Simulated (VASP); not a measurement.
# Mn3SnN (Pm-3m) in VASP: further runs, part 2 of 2

VASP 6.6.1. Earlier steps stand in the parts before.

## 3. Single point, LDA, collinear spin, ferromagnetic start

Input file INCAR:

```
PREC = Accurate ; ENCUT = 600
EDIFF = 1E-6 ; ISMEAR = -1
SIGMA = 0.1 ; LREAL = False
LASPH = True ; NELM = 200
ALGO = Normal ; ISIF = 2
LWAVE = False ; LCHARG = False
ISPIN = 2 ; MAGMOM = 4 4 4 0 0
LORBIT = 11 ; LMAXMIX = 4
GGA = CA ; NBANDS = 41
GGA_COMPAT = False
```

Input file KPOINTS:

```
Automatic mesh
0
Gamma
  6 6 6
```

Input file POSCAR:

```
Mn3SnN
1.0
    3.8789410000      0.0000000000      0.0000000000
    0.0000000000      3.8789410000      0.0000000000
    0.0000000000      0.0000000000      3.8789410000
Mn Sn N
3 1 1
Direct
    0.0000000000      0.5000000000      0.5000000000
    0.5000000000      0.0000000000      0.5000000000
    0.5000000000      0.5000000000      0.0000000000
    0.0000000000      0.0000000000      0.0000000000
    0.5000000000      0.5000000000      0.5000000000
```

Potentials or basis: VASP PAW LDA potentials, release 64 (Mn_pv, Sn_d, N).

The run is started by

```bash
$ cat potpaw_LDA.64/Mn_pv/POTCAR potpaw_LDA.64/Sn_d/POTCAR potpaw_LDA.64/N/POTCAR > POTCAR
$ mpirun -np 1 vasp_std > vasp.out
```

OUTCAR:

```text
PREC = Accurate
   ENCUT = 600
   EDIFF = 1E-6
   ISMEAR = -1
   LREAL = False
   LASPH = True
   NELM = 200
   ISIF = 2
   ISPIN = 2
   LORBIT = 11
   GGA = CA

 ion  position               nearest neighbor table
   1  0.000  0.500  0.500-   5 1.94   5 1.94   4 2.74   2 2.74   3 2.74   4 2.74   2 2.74   4 2.74
                             4 2.74   2 2.74   3 2.74   3 2.74   3 2.74   2 2.74
   2  0.500  0.000  0.500-   5 1.94   5 1.94   4 2.74   1 2.74   3 2.74   4 2.74   1 2.74   3 2.74
                             3 2.74   3 2.74   1 2.74   4 2.74   4 2.74   1 2.74
   3  0.500  0.500  0.000-   5 1.94   5 1.94   4 2.74   1 2.74   1 2.74   2 2.74   2 2.74   2 2.74
                             4 2.74   2 2.74   1 2.74   4 2.74   1 2.74   4 2.74
   4  0.000  0.000  0.000-   1 2.74   2 2.74   3 2.74   1 2.74   2 2.74   1 2.74   3 2.74   1 2.74
                             2 2.74   3 2.74   2 2.74   3 2.74
   5  0.500  0.500  0.500-   1 1.94   2 1.94   3 1.94   3 1.94   2 1.94   1 1.94

  LATTYP: Found a simple cubic cell.
 ALAT       =     3.8789410000

[... 1974 lines left out ...]
  -------------------------------------------------------------------------------------
  Total       -6.1029339     -6.1029339     -6.1029339      0.0000000      0.0000000      0.0000000
  in kB     -167.5366103   -167.5366103   -167.5366103      0.0000000      0.0000000      0.0000000
  external PRESSURE =    -167.5366103 kB  Pullay stress =       0.0000000 kB

 VOLUME and BASIS-vectors are now :
 -----------------------------------------------------------------------------
  energy-cutoff  :      600.00
  volume of cell :       58.36
      direct lattice vectors                 reciprocal lattice vectors
     3.878941000  0.000000000  0.000000000     0.257802323  0.000000000  0.000000000
     0.000000000  3.878941000  0.000000000     0.000000000  0.257802323  0.000000000
     0.000000000  0.000000000  3.878941000     0.000000000  0.000000000  0.257802323

 POSITION                                       TOTAL-FORCE (eV/Angst)
 -----------------------------------------------------------------------------------
      0.00000      1.93947      1.93947         0.000000      0.000000      0.000000
      1.93947      0.00000      1.93947         0.000000      0.000000      0.000000
      1.93947      1.93947      0.00000         0.000000      0.000000      0.000000
      0.00000      0.00000      0.00000         0.000000      0.000000      0.000000
      1.93947      1.93947      1.93947         0.000000      0.000000      0.000000
 -----------------------------------------------------------------------------------
    total drift:                                0.000000     -0.000000     -0.000000

  FREE ENERGIE OF THE ION-ELECTRON SYSTEM (eV)
  ---------------------------------------------------
  free  energy   TOTEN  =       -45.2534105702 eV

  energy  without entropy=      -45.0895465986  energy(sigma->0) =      -45.17147858

 total charge

# of ion       s       p       d       tot
------------------------------------------
    1        0.295   6.326   5.307  11.928
    2        0.295   6.326   5.307  11.928
    3        0.295   6.326   5.307  11.928
    4        1.090   1.361  10.092  12.543
    5        1.227   2.468   0.000   3.695
--------------------------------------------------
tot          3.201  22.807  26.013  52.021

 magnetization (x)

# of ion       s       p       d       tot
------------------------------------------
    1       -0.001   0.002   0.778   0.779
    2       -0.001   0.002   0.778   0.779
    3       -0.001   0.002   0.778   0.779
    4       -0.012  -0.065   0.010  -0.068
    5       -0.004  -0.052   0.000  -0.057
--------------------------------------------------
tot         -0.020  -0.111   2.343   2.212
```

OSZICAR:

```text
N       E                     dE             d eps       ncg     rms          rms(c)
DAV:   1     0.733036574225E+03    0.73304E+03   -0.33613E+04  3432   0.239E+03
DAV:   2     0.306778261428E+02   -0.70236E+03   -0.66857E+03  3280   0.602E+02
DAV:   3    -0.457262995698E+02   -0.76404E+02   -0.72938E+02  3518   0.193E+02
DAV:   4    -0.488230882333E+02   -0.30968E+01   -0.30651E+01  3554   0.392E+01
DAV:   5    -0.488943704199E+02   -0.71282E-01   -0.71252E-01  4114   0.646E+00    0.345E+01
DAV:   6    -0.471714206555E+02    0.17229E+01   -0.37577E+01  3883   0.541E+01    0.157E+01
DAV:   7    -0.452470290212E+02    0.19244E+01   -0.99909E+00  3453   0.322E+01    0.988E+00
DAV:   8    -0.452518789396E+02   -0.48499E-02   -0.12796E+00  3551   0.696E+00    0.356E+00
DAV:   9    -0.452524978222E+02   -0.61888E-03   -0.11705E-01  3729   0.270E+00    0.139E+00
DAV:  10    -0.452540643580E+02   -0.15665E-02   -0.29048E-02  3485   0.127E+00    0.780E-01
DAV:  11    -0.452535552730E+02    0.50908E-03   -0.44254E-03  4033   0.512E-01    0.285E-01
DAV:  12    -0.452533994465E+02    0.15583E-03   -0.47747E-04  3702   0.146E-01    0.115E-01
DAV:  13    -0.452534087702E+02   -0.93237E-05   -0.39368E-05  4181   0.532E-02    0.341E-02
DAV:  14    -0.452534100662E+02   -0.12959E-05   -0.10357E-05  3599   0.269E-02    0.165E-02
DAV:  15    -0.452534105702E+02   -0.50400E-06   -0.16372E-06  2278   0.984E-03
   1 F= -.45253411E+02 E0= -.45171479E+02  d E =-.163864E+00  mag=     2.2500
```

Wall time 2 min (1 thread of Intel Xeon 8259CL, shared host); peak memory 0.22 GiB.

What came out:

- Free energy: -45.2534 eV
- Pressure: -16.8 GPa
- Net moment: 2.25 μB per cell
- Site moments: Mn +0.78; Sn -0.07; N -0.06 μB
- Valence electrons inside the program's atomic spheres: Mn 11.93; Sn 12.54; N 3.69

Levels at points of the mesh, in eV from the Fermi level:
Spin up:
```tsv
k point	band 28	band 29	band 30	band 31	band 32	band 33
(0.00, 0.00, 0.00)	-0.58	-0.58	0.53	0.53	0.53	0.54
(0.50, 0.00, 0.00)	-0.94	-0.75	-0.25	0.26	0.26	0.53
(0.50, 0.50, 0.00)	-0.82	-0.57	-0.55	-0.36	0.82	0.82
(0.50, 0.50, 0.50)	-1.66	-0.56	-0.56	0.41	0.41	0.41
```
Spin down:
```csv
k point,band 26,band 27,band 28,band 29,band 30,band 31
"(0.00, 0.00, 0.00)",-0.01,0.00,0.00,0.00,0.91,0.91
"(0.50, 0.00, 0.00)",-0.37,-0.24,-0.24,-0.19,0.38,0.74
"(0.50, 0.50, 0.00)",-1.17,-0.49,-0.20,0.04,0.41,0.52
"(0.50, 0.50, 0.50)",-1.09,-1.09,-1.09,0.42,0.42,1.07
```

Caveat: the cell stands under tension; spin-orbit coupling is left out, which moves the levels of the heavy elements; the run started ferromagnetic, and an antiferromagnetic order may lie lower in energy. With open d or f shells a metallic result of LDA can be an artefact of self-interaction; +U or a hybrid may open a gap.
